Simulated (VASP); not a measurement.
A run of VASP 6.6.1 is set up as follows.

File INCAR:

```
SYSTEM = Rb
PREC = Accurate
ENCUT = 520
EDIFF = 1E-8
ISMEAR = -1
SIGMA = 0.03
LREAL = .False.
LASPH = .True.
NELM = 80
ALGO = Normal
ISIF = 2
LWAVE = .False.
LCHARG = .False.
GGA = PE
LEFG = .True.
NBANDS = 10
```

KPOINTS

```
Automatic mesh
0
Gamma
  11 11 11
  0 0 0
```

Contents of POSCAR:

```
Rb
1.0
    0.0000000000      3.5034013123      3.5034013123
    3.5034013123      0.0000000000      3.5034013123
    3.5034013123      3.5034013123      0.0000000000
Rb
1
Direct
    0.0000000000      0.0000000000      0.0000000000
```

Potentials or basis: VASP PAW PBE potentials, release 64 (Rb_sv).

Command:

```bash
$ cat potpaw_PBE.64/Rb_sv/POTCAR > POTCAR
$ mpirun -np 1 vasp_std > vasp.out
```

Task: Estimate the pressure.

Result: 0.2 GPa.

Task: Predict the band gap on the k mesh.

Result: Zero (an odd number of electrons rules out a gap without spin polarisation).

Time and hardware: the VASP run behind this needed 41 s of wall time on one MPI rank of Intel Xeon Platinum 8488C (Sapphire Rapids). The host was shared with other jobs.
